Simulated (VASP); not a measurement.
The system is Si5Ge7.

```xyz
24
Lattice="-5.5841 -5.5841 0.0000 0.0000 5.5841 5.5841 -5.5841 5.5841 -5.5841" Properties=species:S:1:pos:R:3 pbc="T T T"
Si   -5.5963   -5.5500    0.0068
Si   -8.3937    0.0174   -2.7894
Si   -5.6098    2.7719   -2.7689
Si   -2.7832    2.8514   -0.0077
Si   -2.7883    0.0036    2.7868
Si   -8.3801    2.7994   -0.0090
Si   -9.7491    1.4025   -4.1758
Si   -6.9845    6.9891   -1.4090
Si   -6.9587    4.2023    1.3730
Si   -4.2301   -1.4119   -1.3967
Ge   -8.3714    8.3465   -0.0055
Ge   -5.6144   -0.0221    0.0120
Ge   -0.0524    2.7750    2.7761
Ge   -5.6060    5.5849   -0.0090
Ge   -5.5635    2.7699    2.8123
Ge   -2.7986    5.5753    2.7607
Ge   -6.9485    4.1784   -4.1995
Ge   -6.9669    1.3634   -1.4150
Ge   -4.1630    4.1874   -1.3690
Ge   -4.2070    1.3722    1.3799
Ge   -1.4174    4.2047    1.3934
Ge   -9.7582    4.1826   -1.4088
Ge   -4.1818    6.9578    1.3915
Ge   -6.9746    1.3932    4.1520
```

```yaml
Program: VASP 6.6.1
Task: relaxation of cell and atoms
Functional: PBE
Potentials_or_basis: VASP PAW PBE potentials, release 64 (Si, Ge_d)
Cutoff: 600 eV
k_mesh: 2 × 2 × 2, shifted
Occupations: gaussian, width 0.1 eV
Spin: no spin polarisation
```

At the start: pressure 1.7 GPa; volume 21.77 Å³/atom.

Problem. How do energy, volume and symmetry change on relaxing?

Solution. Over 12 steps the energy falls by 21.4 meV/atom and the volume is 22.22 Å³/atom (+2.1 %); space group P1 (No. 1, to 0.1 Å) before and after.

The path:
| step | energy change (eV) | largest force (eV/Å) | pressure (GPa) | volume (Å³) |
| --- | --- | --- | --- | --- |
| 1 | 0.0000 | 1.0477 | 1.73 | 522.38 |
| 2 | -0.4227 | 0.3475 | -0.89 | 540.33 |
| 3 | -0.4228 | 0.3490 | -0.86 | 540.06 |
| 4 | -0.4954 | 0.2152 | -0.01 | 533.51 |
| 5 | -0.4956 | 0.2129 | 0.03 | 533.10 |
| 6 | -0.5072 | 0.0968 | 0.10 | 532.67 |
| 7 | -0.5084 | 0.0865 | 0.13 | 532.48 |
| 8 | -0.5114 | 0.0621 | -0.06 | 533.87 |
| 9 | -0.5114 | 0.0628 | -0.06 | 533.93 |
| 10 | -0.5128 | 0.0420 | -0.03 | 533.66 |
| 11 | -0.5131 | 0.0446 | 0.00 | 533.48 |
| 12 | -0.5141 | 0.0303 | 0.02 | 533.26 |

Final structure:
```xyz
24
Lattice="-5.6140 -5.6140 0.0019 -0.0008 5.6129 5.6128 -5.6394 5.6412 -5.6401" Properties=species:S:1:pos:R:3 pbc="T T T"
Si  -11.2254    0.0454   -5.6144
Si   -8.4486    0.0104   -2.8732
Si   -5.6382    2.8364   -2.8297
Si   -2.8197    2.8112   -0.0245
Si   -8.4288    5.6543   -2.8268
Si   -8.4223    2.8531   -0.0053
Si   -9.8381    1.3802   -4.2352
Si   -7.0710    7.0148   -1.4483
Si   -7.0710    4.2303    1.3852
Si   -4.2291    4.1957    4.2036
Ge   -2.8276    2.7793    5.5989
Ge   -5.6166   -0.0079   -0.0364
Ge   -5.6295    8.3906   -2.8286
Ge   -5.6818    5.6280   -0.0312
Ge   -5.6378    2.8495    2.7833
Ge   -2.8431    5.6044    2.8242
Ge   -7.0187    4.2552   -4.2249
Ge   -7.0632    1.4374   -1.4548
Ge   -4.2122    4.2121   -1.4468
Ge   -4.1810    1.4111    1.3920
Ge   -1.4292    4.1823    1.3823
Ge   -9.8265    4.2586   -1.4075
Ge   -4.2395    7.0739    1.3781
Ge   -1.3952    1.4064   -1.3680
```

Timing: the PBE cell relaxation behind this (24 atoms in its input) took 36 min on 4 MPI ranks of virtual AMD Turin. Command: `mpirun -np 4 vasp_std > vasp.out`. The host was shared with other jobs, which can slow a run.
